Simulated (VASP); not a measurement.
Runs of VASP 6.6.1 on Au. The structure is that of space group Fm-3m (No. 225), or close to it. The cells are those of the table. 

```tsv
task	cell	gap on the mesh (eV)	pressure (GPa)
single point	a = 2.998 Å, angles 60.0°, 1 atom	none	-7.1
single point	a = 2.969 Å, angles 60.0°, 1 atom	none	-4.0
single point	a = 2.880 Å, angles 60.0°, 1 atom	none	10.1
single point	a = 2.940 Å, angles 60.0°, 1 atom	none	(a)
relaxation of cell and atoms	relaxed from a = 2.946 Å, angles 60.0°, 1 atom	none	0.0
```

Alike in all rows: level PBE; potentials or basis VASP PAW PBE potentials, release 64 (Au); no spin polarisation; k mesh 18 × 18 × 18; cutoff (eV) 500; smearing gaussian 0.1 eV.

Problem. Fill in the values left out.

Solution. (a) -0.3.

Caveats: spin-orbit coupling is left out, which moves the levels of the heavy elements; the cell stands under tension (at least some runs); the cell stands under pressure (at least some runs).

A k mesh can miss the band edges, and the runs leave out spin-orbit coupling on Au.

A gap of «none» marks levels without a gap at the run's occupations.

Wall times: PBE single point (4 runs), 23 to 42 s each; PBE cell relaxation, 44 s. They ran on one MPI rank of Intel Xeon (Emerald Rapids) or Intel Xeon 8481C. Launch command: `mpirun -np 1 vasp_std > vasp.out`. The times give a sense of scale, and aren't a controlled comparison. The hosts were shared with other jobs, which can slow a run.
